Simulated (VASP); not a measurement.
# BP (F-43m) in VASP: single point with HSE06

Aim: the single point of BP with HSE06.

All numbers are computed with VASP 6.6.1; they aren't measurements. Logs are shortened: lines on timing, memory, paths and dates and some standing lists are left out, and cuts for length are marked.

### 1 The cell of the first run

The structure is cubic, space group F-43m (No. 216). The conventional cell has a = 4.718 Å, b = 4.718 Å, c = 4.718 Å, α = 90.00°, β = 90.00°, γ = 90.00°. Within 2.7 Å of B (site symmetry -43m) lie 4 P at 2.04 Å. P (site symmetry -43m) has 4 B at 2.04 Å within 2.7 Å.

### 2 Single point, HSE06 (strain +4.0%)

POSCAR

```
BP
1.0
    0.0000000000      2.3590482957      2.3590482957
    2.3590482957      0.0000000000      2.3590482957
    2.3590482957      2.3590482957      0.0000000000
B P
1 1
Direct
    0.0000000000      0.0000000000      0.0000000000
    0.2500000000      0.2500000000      0.2500000000
```

INCAR.step1

```
PREC = Accurate
ENCUT = 520
EDIFF = 1E-5
ISMEAR = 0
SIGMA = 0.01
LREAL = F
LASPH = T
NELM = 80
ALGO = Normal
ISIF = 2
LWAVE = T
LCHARG = F
GGA = PE
NBANDS = 11
```

INCAR.step2

```
PREC = Accurate
ENCUT = 520
EDIFF = 1E-6
ISMEAR = 0
SIGMA = 0.01
LREAL = F
LASPH = T
NELM = 80
ALGO = Normal
ISIF = 2
LWAVE = F
LCHARG = F
GGA = PE
LHFCALC = T
HFSCREEN = 0.2079
PRECFOCK = Normal
ISTART = 1
NBANDS = 11
```

KPOINTS

```
Automatic mesh
0
Gamma
  6 6 6
```

Potentials or basis: VASP PAW PBE potentials, release 64 (B, P).

Started as:

```bash
cat potpaw_PBE.64/B/POTCAR potpaw_PBE.64/P/POTCAR > POTCAR
cp INCAR.step1 INCAR
mpirun -np 1 vasp_std > vasp.out
cp INCAR.step2 INCAR
mpirun -np 1 vasp_std > vasp.out
```

OUTCAR:

```text
PREC = Accurate
   ENCUT = 520
   EDIFF = 1E-6
   ISMEAR = 0
   LREAL = F
   LASPH = T
   NELM = 80
   ISIF = 2
   GGA = PE
   LHFCALC = T
   HFSCREEN = 0.2079
   PRECFOCK = Normal
   ISTART = 1

 ion  position               nearest neighbor table
   1  0.000  0.000  0.000-   2 2.04   2 2.04   2 2.04   2 2.04
   2  0.250  0.250  0.250-   1 2.04   1 2.04   1 2.04   1 2.04

  LATTYP: Found a face centered cubic cell.
 ALAT       =     4.7180965914

  Lattice vectors:

 A1 = (   0.0000000000,   2.3590482957,   2.3590482957)
 A2 = (   2.3590482957,   0.0000000000,   2.3590482957)
 A3 = (   2.3590482957,   2.3590482957,   0.0000000000)

Analysis of symmetry for initial positions (statically):
=====================================================================
 Subroutine PRICEL returns:
 Original cell was already a primitive cell.

 Routine SETGRP: Setting up the symmetry group for a
 face centered cubic supercell.

 Subroutine GETGRP returns: Found 24 space group operations
 (whereof 24 operations were pure point group operations)
 out of a pool of 48 trial point group operations.

The static configuration has the point symmetry T_d .

Analysis of symmetry for dynamics (positions and initial velocities):
=====================================================================
 Subroutine PRICEL returns:
 Original cell was already a primitive cell.

 Routine SETGRP: Setting up the symmetry group for a
 face centered cubic supercell.

 Subroutine GETGRP returns: Found 24 space group operations
 (whereof 24 operations were pure point group operations)
 out of a pool of 48 trial point group operations.

The dynamic configuration has the point symmetry T_d .

 Subroutine INISYM returns: Found 24 space group operations
 (whereof 24 operations are pure point group operations),
 and found     1 'primitive' translations

----------------------------------------------------------------------------------------

                                     Primitive cell

  volume of cell :      26.2567

  direct lattice vectors                    reciprocal lattice vectors
     0.000000000  2.359048296  2.359048296    -0.211949879  0.211949879  0.211949879
     2.359048296  0.000000000  2.359048296     0.211949879 -0.211949879  0.211949879
     2.359048296  2.359048296  0.000000000     0.211949879  0.211949879 -0.211949879

  length of vectors
     3.336198094  3.336198094  3.336198094     0.367107958  0.367107958  0.367107958

  position of ions in fractional coordinates (direct lattice)
     0.000000000  0.000000000  0.000000000
     0.250000000  0.250000000  0.250000000

  ion indices of the primitive-cell ions
   primitive index   ion index
                 1           1
                 2           2

----------------------------------------------------------------------------------------

 KPOINTS: Automatic mesh

Automatic generation of k-mesh.
 Grid dimensions read from file:
 generate k-points for:    6    6    6

 Generating k-lattice:

  Cartesian coordinates                     Fractional coordinates (reciprocal lattice)
    -0.035324980  0.035324980  0.035324980     0.166666667  0.000000000  0.000000000
     0.035324980 -0.035324980  0.035324980     0.000000000  0.166666667  0.000000000
     0.035324980  0.035324980 -0.035324980     0.000000000  0.000000000  0.166666667

  Length of vectors
     0.061184660  0.061184660  0.061184660

  Shift w.r.t. Gamma in fractional coordinates (k-lattice)
     0.000000000  0.000000000  0.000000000

 Subroutine IBZKPT returns following result:
 ===========================================

 Found     16 irreducible k-points:

 Following reciprocal coordinates:
            Coordinates               Weight
  0.000000  0.000000  0.000000      1.000000
  0.166667  0.000000  0.000000      8.000000
  0.333333  0.000000  0.000000      8.000000
  0.500000  0.000000  0.000000      4.000000
  0.166667  0.166667  0.000000      6.000000
  0.333333  0.166667  0.000000     24.000000
[... 8 lines left out ...]
 -0.333333  0.333333  0.166667     24.000000
 -0.333333  0.500000  0.166667     12.000000
   k-points           NKPTS =     16   k-points in BZ     NKDIM =    216   number of bands    NBANDS=     11
   number of dos      NEDOS =    301   number of ions     NIONS =      2
   total plane-waves  NPLWV =  21952
   dimension x,y,z NGX =    28 NGY =   28 NGZ =   28
   dimension x,y,z NGXF=    56 NGYF=   56 NGZF=   56
   ions per type =               1   1
   NGX,Y,Z   is equivalent  to a cutoff of  13.95, 13.95, 13.95 a.u.
   NGXF,Y,Z  is equivalent  to a cutoff of  27.91, 27.91, 27.91 a.u.
 SYSTEM =  unknown system
   PREC   = accura    normal or accurate (medium, high low for compatibility)
   ISTART =      1    job   : 0-new  1-cont  2-samecut
   ICHARG =      0    charge: 1-file 2-atom 10-const
   ISPIN  =      1    spin polarized calculation?
   LNONCOLLINEAR =      F non collinear calculations
   LSORBIT =      F    spin-orbit coupling
   LASPH  =      T    aspherical Exc in radial PAW
   ENCUT  =  520.0 eV  38.22 Ry    6.18 a.u.   6.20  6.20  6.20*2*pi/ulx,y,z
   NELM   =     80;   NELMIN=  2; NELMDL=  0     # of ELM steps
   EDIFF  = 0.1E-05   stopping-criterion for ELM
   LREAL  =      F    real-space projection
   EDIFFG = 0.1E-04   stopping-criterion for IOM
   NSW    =      0    number of steps for IOM
   IBRION =     -1    ionic relax: 0-MD 1-quasi-New 2-CG
   NFREE  =      0    steps in history (QN), initial steepest desc. (CG)
   ISIF   =      2    stress and relaxation
   ISYM   =      3    0-nonsym 1-usesym 2-fastsym
   POTIM  = 0.5000    time-step for ionic-motion
   TEBEG  =    0.0;   TEEND  =   0.0 temperature during run
   PSTRESS=    0.0 pullay stress
   NELECT =       8.0000    total number of electrons
   NUPDOWN=      -1.0000    fix difference up-down
   EMIN   =  10.00;   EMAX   =-10.00  energy-range for DOS
   EFERMI =   0.00;   METHOD = LEGACY
   ISMEAR =     0;   SIGMA  =   0.01  broadening in eV -4-tet -1-fermi 0-gaus
   EFERMI_NEDOS =   21; number of points for ismear=-14 and -15
   IALGO  =     38    algorithm
   IMIX   =      1    mixing-type and parameters
     AMIX     =   0.40;   BMIX     =  1.00
     AMIX_MAG =   1.60;   BMIX_MAG =  1.00
  volume/ion in A,a.u.               =      13.13        88.59
  Fermi-wavevector in a.u.,A,eV,Ry     =   1.101602  2.081726 16.511033  1.213527
  Thomas-Fermi vector in A             =   2.238032
   LORBIT       =      0    0 simple, 1 ext, 2 COOP (PROOUT), +10 PAW based schemes
   GGA     = PE    functional components
   LHFCALC =     T    Hartree Fock is set to
   PRECFOCK=normal    Normal, Fast or Accurate (Low or Medium for compatibility)
   ENCUT4O =  -1.0   cutoff for four orbital integrals eV
   NKREDX  =     1    reduce k-point grid by
   NKREDY  =     1    reduce k-point grid by
   NKREDZ  =     1    reduce k-point grid by
   AEXX    =    0.2500 exact exchange contribution
   HFSCREEN=    0.2079 screening length (either q_TF or 0.3 A-1)
   HFSCREENC=   0.2079 screening length for correlation (either q_TF or 0.3 A-1)
   ENCUTFOCK=  -1.0 apply spherical cutoff to Coloumb kernel
   IVDW    =     0    specifies the selected vdW correction
   LEPSILON=     F    determine dielectric tensor
   LRPA    =     F    only Hartree local field effects (RPA)
 non-spin polarized calculation
 Gauss-broadening in eV      SIGMA  =   0.01
  energy-cutoff  :      520.00
  volume of cell :       26.26
 maximum number of plane-waves:       725
 NGX is ok and might be reduce to    28

 number of electron       8.0000001 magnetization

 Free energy of the ion-electron system (eV)
  ---------------------------------------------------
  ext. energy  EPLUGINS =         0.00000000
  ---------------------------------------------------
  free energy    TOTEN  =       -14.63359091 eV

  energy without entropy =      -14.63359091  energy(sigma->0) =      -14.63359091

 E-fermi :   5.7791     XC(G=0):  -8.6242

 val. band max:        5.6842243947   @ k =   0.0000   0.0000   0.0000
 cond. band min:       7.9132377710   @ k =   0.3333   0.3333   0.0000
 fundamental gap:      2.2290133763
 Fermi energy:         5.7790977887

 k-point     1 :       0.0000    0.0000    0.0000
  band No.  band energies     occupation
      1     -10.3298      2.00000
      2       5.6842      2.00000
      3       5.6842      2.00000
      4       5.6842      2.00000
      5       9.8594      0.00000
      6       9.8594      0.00000
      7       9.8594      0.00000
      8      12.5586      0.00000
      9      17.4984      0.00000
     10      18.7758      0.00000
     11      18.7758      0.00000

 k-point     2 :       0.1667    0.0000    0.0000
  band No.  band energies     occupation
      1      -9.8341      2.00000
      2       2.8001      2.00000
      3       5.0476      2.00000
      4       5.0476      2.00000
      5      10.2020      0.00000
      6      10.7405      0.00000
      7      10.7405      0.00000
      8      14.2397      0.00000
      9      17.6096      0.00000
     10      17.6096      0.00000
     11      18.7421      0.00000

 k-point     3 :       0.3333    0.0000    0.0000
  band No.  band energies     occupation
      1      -8.4383      2.00000
      2      -1.1899      2.00000
      3       4.2233      2.00000
      4       4.2233      2.00000
      5       9.8697      0.00000
      6      11.3968      0.00000
      7      11.3968      0.00000
      8      16.4159      0.00000
      9      18.4640      0.00000
     10      18.4640      0.00000
     11      19.2678      0.00000
[... 155 lines left out ...]
 k-point    15 :      -0.3333    0.3333    0.1667
  band No.  band energies     occupation
      1      -6.0221      2.00000
      2      -2.6995      2.00000
      3       0.2359      2.00000
      4       1.8447      2.00000
      5      11.1217      0.00000
      6      11.9920      0.00000
      7      14.9367      0.00000
      8      15.4410      0.00000
      9      16.8863      0.00000
     10      21.1680      0.00000
     11      23.3657      0.00000

 k-point    16 :      -0.3333    0.5000    0.1667
  band No.  band energies     occupation
      1      -5.4290      2.00000
      2      -2.9381      2.00000
      3       0.5348      2.00000
      4       0.6830      2.00000
      5      10.4154      0.00000
      6      10.8620      0.00000
      7      15.4553      0.00000
      8      16.0052      0.00000
      9      19.3350      0.00000
     10      22.2765      0.00000
     11      22.5342      0.00000

------------------------ aborting loop because EDIFF is reached ----------------------------------------

  FORCE on cell =-STRESS in cart. coord.  units (eV):
  Direction    XX          YY          ZZ          XY          YZ          ZX
  --------------------------------------------------------------------------------------
  -------------------------------------------------------------------------------------
  Total       -2.8965894     -2.8965894     -2.8965894     -0.0000000      0.0000000     -0.0000000
  in kB     -176.7490252   -176.7490252   -176.7490252     -0.0000000      0.0000000     -0.0000000
  external PRESSURE =    -176.7490252 kB  Pullay stress =       0.0000000 kB

 VOLUME and BASIS-vectors are now :
 -----------------------------------------------------------------------------
  energy-cutoff  :      520.00
  volume of cell :       26.26
      direct lattice vectors                 reciprocal lattice vectors
     0.000000000  2.359048296  2.359048296    -0.211949879  0.211949879  0.211949879
     2.359048296  0.000000000  2.359048296     0.211949879 -0.211949879  0.211949879
     2.359048296  2.359048296  0.000000000     0.211949879  0.211949879 -0.211949879

 POSITION                                       TOTAL-FORCE (eV/Angst)
 -----------------------------------------------------------------------------------
      0.00000      0.00000      0.00000         0.000000      0.000000      0.000000
      1.17952      1.17952      1.17952        -0.000000     -0.000000     -0.000000
 -----------------------------------------------------------------------------------
    total drift:                                0.000000      0.000000      0.000000

  FREE ENERGIE OF THE ION-ELECTRON SYSTEM (eV)
  ---------------------------------------------------
  free  energy   TOTEN  =       -14.6335909106 eV

  energy  without entropy=      -14.6335909106  energy(sigma->0) =      -14.63359091
```

Wall time 13 min (1 thread of Intel Xeon Platinum 8175M at 2.50GHz (Skylake/Cascade Lake), shared host); peak memory 0.25 GiB.

Results:

```
Free energy            : -14.6336 eV
Pressure               : -17.7 GPa
Band gap on the k mesh : 2.23 eV (least direct gap 4.18 eV)
```

Caveat: the cell differs from its parent crystal (strain +4.0%); the cell stands under tension; the PAW data sets were made with another functional, which shifts forces and pressure a little.
